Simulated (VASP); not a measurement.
Write the native input for VASP 6.6.1 that does the following.

| Property | Result |
| --- | --- |
| Task | single point |
| Functional | PBE |
| Potentials or basis | VASP PAW PBE potentials, release 64 (Co) |
| Cutoff | 520 eV |
| k mesh | 14 × 8 × 11 |
| Occupations | fermi-dirac, width 0.05 eV |
| Spin | collinear spin, ferromagnetic start |
| Starting moments | [1.92, 1.92] μB |
| Dipole correction | no |
| Further INCAR settings | ALGO = Normal; EDIFF = 1e-07; NBANDS = 20; ISYM = 0 |

The structure of Co lies in POSCAR:

```
Co
1.0
    0.0000000000     -1.7795000000     -1.7795000000
   -3.5590000000     -1.7795000000     -1.7795000000
    0.0000000000      1.7795000000     -1.7795000000
Co
2
Direct
    0.0000000000      0.0000000000      0.0000000000
    0.0000000000      0.5000000000      0.5000000000
```

This isn't the form of Co at room conditions, which is hcp.

One way to write it, as run:

INCAR

```
PREC = Accurate
ENCUT = 520
EDIFF = 1E-7
ISMEAR = -1
SIGMA = 0.05
LREAL = F
LASPH = T
NELM = 150
ALGO = Normal
ISIF = 2
LWAVE = F
LCHARG = F
ISPIN = 2
MAGMOM = 1.92 1.92
LORBIT = 11
LMAXMIX = 4
GGA = PE
NBANDS = 20
ISYM = 0
```

KPOINTS

```
Automatic mesh
0
Gamma
  14 8 11
```

Potentials or basis: VASP PAW PBE potentials, release 64 (Co).

Run with:

```console
$ cat potpaw_PBE.64/Co/POTCAR > POTCAR
$ mpirun -np 1 vasp_std > vasp.out
```

It gave:

* Pressure: -6.9 GPa
* Net moment: 3.32 μB per cell
* Site moments: Co +1.69 μB
* Valence electrons inside the program's atomic spheres: Co 8.20

Caveat: the cell stands under tension.

Run time: 6.3 min on 1 thread of Intel Xeon 8259CL, with other jobs on the host, peak memory 0.47 GiB.
